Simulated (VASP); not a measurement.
Input of a VASP 6.6.1 run:

File INCAR:

```
ALGO = Normal ; EDIFF = 1E-6
EDIFFG = -0.001 ; ENCUT = 600
GGA = PE ; IBRION = 2
ISIF = 3 ; ISMEAR = -1
LASPH = T ; LCHARG = F
LREAL = F ; LWAVE = F
NELM = 100 ; NSW = 80
PREC = Accurate ; SIGMA = 0.15
```

Contents of KPOINTS:

```
k-points
0
Gamma
  10 10 10
```

POSCAR

```
Be
1.0
    2.9995168774      1.7317718766      2.1031720844
   -2.9995168774      1.7317718766      2.1031720844
    0.0000000000     -3.4635437532      2.1031720844
Be
8
Direct
    0.8074739732      0.1925260268      0.5000000000
    0.6956661456      0.3043338544      0.0000000000
    0.2540049110      0.2540049110      0.2540049110
    0.1925260268      0.5000000000      0.8074739732
    0.5000000000      0.8074739732      0.1925260268
    0.7459950890      0.7459950890      0.7459950890
    0.0000000000      0.6956661456      0.3043338544
    0.3043338544      0.0000000000      0.6956661456
```

Potentials or basis: VASP PAW PBE potentials, release 64 (Be).

Run with:

```console
$ cat potpaw_PBE.64/Be/POTCAR > POTCAR
$ mpirun -np 1 vasp_std > vasp.out
```

(1) Predict the space group after relaxing (to 0.1 Å).

(2) Estimate the relaxed cell.

Results:

(1) R-3c (No. 167).

(2) a = 4.055 Å, b = 4.055 Å, c = 4.055 Å, α = 95.54°, β = 95.54°, γ = 95.54°.

Timing: the PBE cell relaxation behind this (8 atoms in its input) took 3.8 min of wall time on one MPI rank of Intel Xeon 6975P-C (Granite Rapids). The host was shared with other jobs.
